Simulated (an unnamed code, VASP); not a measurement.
**Two plane-wave programs on Mo3W**

```
CELL_PARAMETERS angstrom
4.47557 0.00000 0.00000
0.00000 4.47557 0.00000
0.00000 0.00000 3.17545
ATOMIC_POSITIONS crystal
Mo 0.00000 0.50000 0.00000
Mo 0.00000 0.00000 0.50000
Mo 0.50000 0.00000 0.00000
W 0.50000 0.50000 0.50000
```

Alike in both runs: task relaxation of cell and atoms; functional PBE; k mesh 10 × 10 × 14; occupations gaussian, width 0.1 eV; no spin polarisation.

|  | VASP | unnamed code |
| --- | --- | --- |
| version | VASP 6.6.1 | unnamed code |
| potentials or method | VASP PAW PBE potentials, release 64 (Mo_sv, W_sv) | scalar-relativistic, plane waves, PAW |
| plane-wave cutoff (eV) | 500 | 420 |
| valence electrons in the cell | 56 | 56 |

|  | VASP | unnamed code | unnamed code less VASP |
| --- | --- | --- | --- |
| gap on the k mesh at the Fermi level, each at its own relaxed structure (eV) | none | none | - |
| relaxed volume (Å³/atom) | 15.91 | 15.88 | -0.029 |
| relaxed length of the cell vector where the two differ most in proportion (Å) | 4.481 | 4.478 | -0.0029 |

A gap of «none» marks a metal or a gap that the smearing closes.

Spin-orbit coupling is off throughout.

How long it took:

|  | VASP | unnamed code |
| --- | --- | --- |
| wall time | not given | 39 s |
| run on | 1 core | 1 thread |
| processor | virtual AMD Turin | Intel Xeon 6975P-C (Granite Rapids) |
| launch command | `mpirun -np 1 vasp_std > vasp.out` | `dft run input.yaml --threads 1 --pin off --max-ram 2560MiB --backend cpu --events-out ev --progress --plain --runs-dir out` |

Each run was timed once on a shared host, so it is rough. The unnamed code's time covers its whole relaxation, of 4 steps. The unnamed code was a development build.
